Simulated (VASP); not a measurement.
# MgO (Fm-3m) in VASP: a series of runs

MgO is run at these levels: RPBE; tasks: relaxation of cell and atoms, single point.

All numbers are computed with VASP 6.6.1; they aren't measurements. Logs are shortened: lines on timing, memory, paths and dates and some standing lists are left out, and cuts for length are marked.

## 1. The cell of the first run

The structure is cubic, space group Fm-3m (No. 225). The conventional cell has a = 4.249 Å, b = 4.249 Å, c = 4.249 Å, α = 90.00°, β = 90.00°, γ = 90.00°. Within 2.8 Å of Mg (site symmetry m-3m) lie 6 O at 2.12 Å. O (site symmetry m-3m) has 6 Mg at 2.12 Å within 2.8 Å.

## 2. Relaxation of cell and atoms, RPBE

The input, INCAR:

```
ALGO = Normal ; EDIFF = 1E-7
EDIFFG = -0.002 ; ENCUT = 600
GGA = RP ; GGA_COMPAT = False
IBRION = 2 ; ISIF = 3
ISMEAR = 0 ; LASPH = True
LCHARG = False ; LREAL = False
LWAVE = False ; NELM = 120
NELMIN = 4 ; NSW = 100
PREC = Accurate ; SIGMA = 0.02
```

The input, KPOINTS:

```
k-points
0
Gamma
  8 8 8
```

The input, POSCAR:

```
MgO
1.0
    0.0000000000      2.1245000000      2.1245000000
    2.1245000000      0.0000000000      2.1245000000
    2.1245000000      2.1245000000      0.0000000000
Mg O
1 1
Direct
    0.0000000000      0.0000000000      0.0000000000
    0.5000000000      0.5000000000      0.5000000000
```

Potentials or basis: VASP PAW PBE potentials, release 64 (Mg, O).

Launch:

```bash
$ cat potpaw_PBE.64/Mg/POTCAR potpaw_PBE.64/O/POTCAR > POTCAR
$ mpirun -np 1 vasp_std > vasp.out
```

OUTCAR:

```text
EDIFF = 1E-7
   EDIFFG = -0.002
   ENCUT = 600
   GGA = RP
   IBRION = 2
   ISIF = 3
   ISMEAR = 0
   LASPH = True
   LREAL = False
   NELM = 120
   NELMIN = 4
   NSW = 100
   PREC = Accurate

 ion  position               nearest neighbor table
   1  0.000  0.000  0.000-   2 2.12   2 2.12   2 2.12   2 2.12   2 2.12   2 2.12
   2  0.500  0.500  0.500-   1 2.12   1 2.12   1 2.12   1 2.12   1 2.12   1 2.12

  LATTYP: Found a face centered cubic cell.
 ALAT       =     4.2490000000

  Lattice vectors:

 A1 = (   0.0000000000,   2.1245000000,   2.1245000000)
 A2 = (   2.1245000000,   0.0000000000,   2.1245000000)
 A3 = (   2.1245000000,   2.1245000000,   0.0000000000)

Analysis of symmetry for initial positions (statically):
=====================================================================
 Subroutine PRICEL returns:
 Original cell was already a primitive cell.

 Routine SETGRP: Setting up the symmetry group for a
 face centered cubic supercell.

 Subroutine GETGRP returns: Found 48 space group operations
 (whereof 48 operations were pure point group operations)
 out of a pool of 48 trial point group operations.

The static configuration has the point symmetry O_h .

Analysis of symmetry for dynamics (positions and initial velocities):
=====================================================================
 Subroutine PRICEL returns:
 Original cell was already a primitive cell.

 Routine SETGRP: Setting up the symmetry group for a
 face centered cubic supercell.

 Subroutine GETGRP returns: Found 48 space group operations
 (whereof 48 operations were pure point group operations)
 out of a pool of 48 trial point group operations.

The dynamic configuration has the point symmetry O_h .

 Subroutine INISYM returns: Found 48 space group operations
 (whereof 48 operations are pure point group operations),
 and found     1 'primitive' translations

----------------------------------------------------------------------------------------

                                     Primitive cell

  volume of cell :      19.1779

  direct lattice vectors                    reciprocal lattice vectors
     0.000000000  2.124500000  2.124500000    -0.235349494  0.235349494  0.235349494
     2.124500000  0.000000000  2.124500000     0.235349494 -0.235349494  0.235349494
     2.124500000  2.124500000  0.000000000     0.235349494  0.235349494 -0.235349494

  length of vectors
     3.004496713  3.004496713  3.004496713     0.407637281  0.407637281  0.407637281

  position of ions in fractional coordinates (direct lattice)
     0.000000000  0.000000000  0.000000000
     0.500000000  0.500000000  0.500000000

  ion indices of the primitive-cell ions
   primitive index   ion index
                 1           1
                 2           2

----------------------------------------------------------------------------------------

 KPOINTS: k-points

Automatic generation of k-mesh.
 Grid dimensions read from file:
 generate k-points for:    8    8    8

 Generating k-lattice:

  Cartesian coordinates                     Fractional coordinates (reciprocal lattice)
    -0.029418687  0.029418687  0.029418687     0.125000000  0.000000000  0.000000000
     0.029418687 -0.029418687  0.029418687     0.000000000  0.125000000  0.000000000
     0.029418687  0.029418687 -0.029418687     0.000000000  0.000000000  0.125000000

  Length of vectors
     0.050954660  0.050954660  0.050954660

  Shift w.r.t. Gamma in fractional coordinates (k-lattice)
     0.000000000  0.000000000  0.000000000

 Subroutine IBZKPT returns following result:
 ===========================================

 Found     29 irreducible k-points:

 Following reciprocal coordinates:
            Coordinates               Weight
  0.000000  0.000000  0.000000      1.000000
  0.125000  0.000000  0.000000      8.000000
  0.250000  0.000000  0.000000      8.000000
  0.375000  0.000000  0.000000      8.000000
  0.500000  0.000000  0.000000      4.000000
  0.125000  0.125000  0.000000      6.000000
[... 16 lines left out ...]
  0.500000  0.250000  0.125000     48.000000
 -0.375000  0.250000  0.125000     24.000000
 [... further k-points ...]
   k-points           NKPTS =     29   k-points in BZ     NKDIM =     29   number of bands    NBANDS=      8
   number of dos      NEDOS =    301   number of ions     NIONS =      2
   total plane-waves  NPLWV =  13824
   dimension x,y,z NGX =    24 NGY =   24 NGZ =   24
   dimension x,y,z NGXF=    48 NGYF=   48 NGZF=   48
   ions per type =               1   1
   NGX,Y,Z   is equivalent  to a cutoff of  13.28, 13.28, 13.28 a.u.
   NGXF,Y,Z  is equivalent  to a cutoff of  26.56, 26.56, 26.56 a.u.
 SYSTEM =  unknown system
   PREC   = accura    normal or accurate (medium, high low for compatibility)
   ISTART =      0    job   : 0-new  1-cont  2-samecut
   ICHARG =      2    charge: 1-file 2-atom 10-const
   ISPIN  =      1    spin polarized calculation?
   LNONCOLLINEAR =      F non collinear calculations
   LSORBIT =      F    spin-orbit coupling
   LASPH  =      T    aspherical Exc in radial PAW
   ENCUT  =  600.0 eV  44.10 Ry    6.64 a.u.   6.00  6.00  6.00*2*pi/ulx,y,z
   NELM   =    120;   NELMIN=  4; NELMDL= -5     # of ELM steps
   EDIFF  = 0.1E-06   stopping-criterion for ELM
   LREAL  =      F    real-space projection
   EDIFFG = -.2E-02   stopping-criterion for IOM
   NSW    =    100    number of steps for IOM
   IBRION =      2    ionic relax: 0-MD 1-quasi-New 2-CG
   NFREE  =      1    steps in history (QN), initial steepest desc. (CG)
   ISIF   =      3    stress and relaxation
   ISYM   =      2    0-nonsym 1-usesym 2-fastsym
   POTIM  = 0.5000    time-step for ionic-motion
   TEBEG  =    0.0;   TEEND  =   0.0 temperature during run
   PSTRESS=    0.0 pullay stress
   NELECT =       8.0000    total number of electrons
   NUPDOWN=      -1.0000    fix difference up-down
   EMIN   =  10.00;   EMAX   =-10.00  energy-range for DOS
   EFERMI =   0.00;   METHOD = LEGACY
   ISMEAR =     0;   SIGMA  =   0.02  broadening in eV -4-tet -1-fermi 0-gaus
   EFERMI_NEDOS =   21; number of points for ismear=-14 and -15
   IALGO  =     38    algorithm
   IMIX   =      4    mixing-type and parameters
     AMIX     =   0.40;   BMIX     =  1.00
     AMIX_MAG =   1.60;   BMIX_MAG =  1.00
  volume/ion in A,a.u.               =       9.59        64.71
  Fermi-wavevector in a.u.,A,eV,Ry     =   1.223221  2.311552 20.357968  1.496268
  Thomas-Fermi vector in A             =   2.358339
   LORBIT       =      0    0 simple, 1 ext, 2 COOP (PROOUT), +10 PAW based schemes
   GGA     = RP    functional components
   LHFCALC =     F    Hartree Fock is set to
   AEXX    =    0.0000 exact exchange contribution
   IVDW    =     0    specifies the selected vdW correction
   LEPSILON=     F    determine dielectric tensor
   LRPA    =     F    only Hartree local field effects (RPA)
 conjugate gradient relaxation of ions
 non-spin polarized calculation
 Gauss-broadening in eV      SIGMA  =   0.02
  energy-cutoff  :      600.00
  volume of cell :       19.18
 maximum number of plane-waves:       652
   NGX = 13   NGY = 13   NGZ = 13

--------------------------------------- Ionic step        1  -------------------------------------------

 number of electron       8.0000004 magnetization

 Free energy of the ion-electron system (eV)
  ---------------------------------------------------
  ext. energy  EPLUGINS =         0.00000000
  ---------------------------------------------------
  free energy    TOTEN  =       -11.24143422 eV

  energy without entropy =      -11.24143422  energy(sigma->0) =      -11.24143422

------------------------ aborting loop because EDIFF is reached ----------------------------------------

  FORCE on cell =-STRESS in cart. coord.  units (eV):
  Direction    XX          YY          ZZ          XY          YZ          ZX
  --------------------------------------------------------------------------------------
  -------------------------------------------------------------------------------------
  Total        0.4808951      0.4808951      0.4808951      0.0000000     -0.0000000      0.0000000
  in kB       40.1754504     40.1754504     40.1754504      0.0000000     -0.0000000      0.0000000
  external PRESSURE =      40.1754504 kB  Pullay stress =       0.0000000 kB
[... 57 lines left out ...]
  energy  without entropy=      -11.2473781698  energy(sigma->0) =      -11.24737817

--------------------------------------- Ionic step        3  -------------------------------------------

 number of electron       8.0000000 magnetization

 Free energy of the ion-electron system (eV)
  ---------------------------------------------------
  ext. energy  EPLUGINS =         0.00000000
  ---------------------------------------------------
  free energy    TOTEN  =       -11.24787170 eV

  energy without entropy =      -11.24787170  energy(sigma->0) =      -11.24787170

 E-fermi :   3.0960     XC(G=0): -10.5988

 val. band max:        2.9586648862   @ k =   0.0000   0.0000   0.0000
 cond. band min:       7.2898166421   @ k =   0.0000   0.0000   0.0000
 fundamental gap:      4.3311517558
 Fermi energy:         3.0960223798

 k-point     1 :       0.0000    0.0000    0.0000
  band No.  band energies     occupation
      1     -14.1173      2.00000
      2       2.9587      2.00000
      3       2.9587      2.00000
      4       2.9587      2.00000
      5       7.2898      0.00000
      6      18.5859      0.00000
      7      18.5859      0.00000
      8      18.5859      0.00000
[... 243 lines left out ...]
 k-point    24 :      -0.3750    0.2500    0.1250
  band No.  band energies     occupation
      1     -12.8495      2.00000
      2      -0.8021      2.00000
      3       1.1555      2.00000
      4       2.0485      2.00000
      5      12.3604      0.00000
      6      14.7644      0.00000
      7      16.0720      0.00000
      8      19.3772      0.00000

 [... further k-points ...]

------------------------ aborting loop because EDIFF is reached ----------------------------------------

  FORCE on cell =-STRESS in cart. coord.  units (eV):
  Direction    XX          YY          ZZ          XY          YZ          ZX
  --------------------------------------------------------------------------------------
  -------------------------------------------------------------------------------------
  Total        0.0005799      0.0005799      0.0005799      0.0000000      0.0000000      0.0000000
  in kB        0.0471585      0.0471585      0.0471585      0.0000000      0.0000000      0.0000000
  external PRESSURE =       0.0471585 kB  Pullay stress =       0.0000000 kB
[... 17 lines left out ...]
  FREE ENERGIE OF THE ION-ELECTRON SYSTEM (eV)
  ---------------------------------------------------
  free  energy   TOTEN  =       -11.2478716958 eV

  energy  without entropy=      -11.2478716958  energy(sigma->0) =      -11.24787170

 reached required accuracy - stopping structural energy minimisation
```

It took 20 s on 1 thread of Intel Xeon (Emerald Rapids), shared host; peak memory 0.14 GiB.

Results:

```yaml
Free_energy: -11.2479 eV
Relaxed_volume: 9.85 Å³/atom
Relaxed_cell: a = 3.032 Å, b = 3.032 Å, c = 3.032 Å, α = 60.00°, β = 60.00°, γ = 60.00°
Space_group_after_relaxing_to_0.1_Å: Fm-3m (No. 225)
Energy_gained_by_relaxing: 3.2 meV/atom
Ionic_steps: 3
Pressure_after_relaxing: 0.0 GPa
Band_gap_on_the_k_mesh: 4.33 eV
```

The path:
```tsv
step	energy change (eV)	largest force (eV/Å)	pressure (GPa)	volume (Å³)
1	0.0000	0.0000	4.02	19.18
2	-0.0059	0.0000	-1.04	19.85
3	-0.0064	0.0000	0.00	19.70
```

Final structure:
```
Mg O
1.0
     0.00000    2.14371    2.14371
     2.14371    0.00000    2.14371
     2.14371    2.14371    0.00000
Mg O
1 1
Direct
  0.00000 0.00000 0.00000
  0.50000 0.50000 0.50000
```

Levels at points of the mesh, in eV from the valence-band top:
```csv
k point,band 1,band 2,band 3,band 4,band 5,band 6,band 7,band 8
"(0.00, 0.00, 0.00)",-17.08,0.00,0.00,0.00,4.33,15.63,15.63,15.63
"(0.50, 0.00, 0.00)",-15.94,-4.35,-0.59,-0.59,7.67,12.14,15.92,15.92
"(0.50, 0.50, 0.00)",-15.71,-3.84,-1.27,-1.27,9.16,9.59,12.66,18.36
```

Caveat: the PAW data sets were made with another functional, which shifts forces and pressure a little. As with any semilocal functional, this RPBE gap is likely too small.

## 3. Single point, RPBE

This run uses another cell than the first one, of 9.93 Å³/atom.

The input, INCAR:

```
  ALGO = Normal
  EDIFF = 1E-6
  ENCUT = 600
  GGA = RP
  GGA_COMPAT = F
  ISIF = 2
  ISMEAR = 0
  LASPH = T
  LCHARG = F
  LREAL = F
  LWAVE = F
  NBANDS = 11
  NELM = 120
  PREC = Accurate
  SIGMA = 0.02
```

KPOINTS is that of step 2.

The input, POSCAR:

```
MgO
1.0
    0.0000000000      2.1494104632      2.1494104632
    2.1494104632      0.0000000000      2.1494104632
    2.1494104632      2.1494104632      0.0000000000
Mg O
1 1
Direct
    0.0000000000      0.0000000000      0.0000000000
    0.5000000000      0.5000000000      0.5000000000
```

Potentials or basis: VASP PAW PBE potentials, release 64 (Mg, O).

Launch:

```bash
$ cat potpaw_PBE.64/Mg/POTCAR potpaw_PBE.64/O/POTCAR > POTCAR
$ mpirun -np 1 vasp_std > vasp.out
```

Wall time 5.4 s (1 thread of Intel Xeon 8481C, shared host); peak memory 0.14 GiB.

The run converged. Its results:

- Free energy: -11.2491 eV
- Pressure: -1.2 GPa
- Band gap on the k mesh: 4.26 eV

Levels at points of the mesh, in eV from the valence-band top:
```
           k point  band 1  band 2  band 3  band 4  band 5  band 6  band 7  band 8
(0.00, 0.00, 0.00)  -17.04    0.00    0.00    0.00    4.26   15.58   15.58   15.58
(0.50, 0.00, 0.00)  -15.92   -4.31   -0.58   -0.58    7.62   12.05   15.84   15.84
(0.50, 0.50, 0.00)  -15.69   -3.81   -1.26   -1.26    9.15    9.50   12.58   18.24
```

Caveat: the PAW data sets were made with another functional, which shifts forces and pressure a little.
